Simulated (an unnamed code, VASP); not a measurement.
# BAs: VASP beside the unnamed code

```
B As
1.0
     3.37526    0.00000    0.00000
    -1.68763    2.92306    0.00000
     0.00000    0.00000   17.50000
B As
2 2
Direct
  0.33333 0.66667 0.25714
  0.33333 0.66667 0.44286
  0.66667 0.33333 0.25714
  0.66667 0.33333 0.44286
```

Alike in both runs: task single point; functional PBE; dispersion D3(BJ); k mesh 9 × 9 × 1; occupations gaussian, width 0.05 eV; no spin polarisation.

|  | VASP | unnamed code |
| --- | --- | --- |
| version | VASP 6.6.1 | unnamed code |
| potentials or method | VASP PAW PBE potentials, release 64 (B, As), cutoff 420 eV | scalar-relativistic, plane waves, PAW |
| valence electrons in the cell | 16 | 36 |

The unnamed code gave:

```
gap on the k mesh at the Fermi level (eV) : 0.03
least direct gap on the mesh (eV)         : 0.11
rms of the force components (eV/Å)        : 0.283
```

Question: Estimate VASP's values.

Answer: gap on the k mesh at the Fermi level (eV): 0.03; least direct gap on the mesh (eV): 0.11; rms of the force components (eV/Å): 0.279.

VASP's potentials hold 16 valence electrons a cell and the unnamed code's 36, so a difference there can come from the potentials and not from the codes.

How long it took:

|  | VASP | unnamed code |
| --- | --- | --- |
| wall time | not given | 3.6 s |
| run on | 1 core | 1 thread |
| processor | Intel Xeon 8259CL | Arm Neoverse V2 |
| launch command | `mpirun -np 1 vasp_std > vasp.out` | `dft run input.yaml --threads 1 --pin off --max-ram 3072MiB --backend cpu --events-out ev --progress --plain --runs-dir out` |

Each run was timed once on a host shared with other jobs, which can slow it. A time includes anything else that the run computed. The unnamed code was a development build.
